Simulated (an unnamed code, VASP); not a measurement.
**Cs in VASP and in the unnamed code**

The input INCAR:

```
SYSTEM = Cs
PREC = Accurate
ENCUT = 500
EDIFF = 1E-6
ISMEAR = 0
SIGMA = 0.1
LREAL = .FALSE.
LASPH = .TRUE.
NELM = 120
ALGO = Normal
ISIF = 2
LWAVE = .FALSE.
LCHARG = .FALSE.
GGA = PS
NBANDS = 26
GGA_COMPAT = .FALSE.
```

File KPOINTS:

```
Automatic mesh
0
G
  4 2 2
  0 0 0
```

File POSCAR:

```
Cs
1.0
    5.5192572500      0.0000000000      0.0000000000
    0.0000000000     10.0516815000      0.0000000000
    0.0000000000      0.0000000000      8.9880748700
Cs
4
Direct
    0.7393010300      0.3947436000      0.7500000000
    0.2606989700      0.6052564000      0.2500000000
    0.7393010300      0.1052564000      0.2500000000
    0.2606989700      0.8947436000      0.7500000000
```

Input for the unnamed code:

```yaml
crystal:
  lattice:
    - [5.51925725, 0.0, 0.0]
    - [0.0, 10.0516815, 0.0]
    - [0.0, 0.0, 8.98807487]
  atoms:
    - { symbol: Cs, position: [0.73930103, 0.3947436, 0.75] }
    - { symbol: Cs, position: [0.26069897, 0.6052564, 0.25] }
    - { symbol: Cs, position: [0.73930103, 0.1052564, 0.25] }
    - { symbol: Cs, position: [0.26069897, 0.8947436, 0.75] }
basis:
  ecutwfc: 420
kpoints:
  mp_grid: { grid: [4, 2, 2] }
hamiltonian:
  xc: pbesol
scf:
  occupations: { method: gaussian, width: 0.1 }
  lower_state_search: "off"
output:
  forces: true
  stress: true
  eigenvalues: true
```

Alike in both runs: task single point; functional PBEsol; k mesh 4 × 2 × 2; occupations gaussian, width 0.1 eV; no spin polarisation.

```csv
,VASP,unnamed code
version,VASP 6.6.1,unnamed code
potentials or method,"VASP PAW PBE potentials, release 64 (Cs_sv)","scalar-relativistic, plane waves, PAW"
plane-wave cutoff (eV),500,420
valence electrons in the cell,36,36
```

```tsv
	VASP	unnamed code	unnamed code less VASP
gap on the k mesh at the Fermi level (eV)	none	none	-
pressure (GPa)	-0.2	-0.2	+0.01
traceless stress, the component that is largest in VASP (GPa)	-0.07	-0.07	0.000
rms of the force components (eV/Å)	0.012	0.012	0.0000
```

VASP's potentials were made for PBE, not for PBEsol. Atom by atom the forces differ by 0.000 eV/Å (rms over components). A gap of «none» marks a metal or a gap that the smearing closes.

Spin-orbit coupling is off throughout.
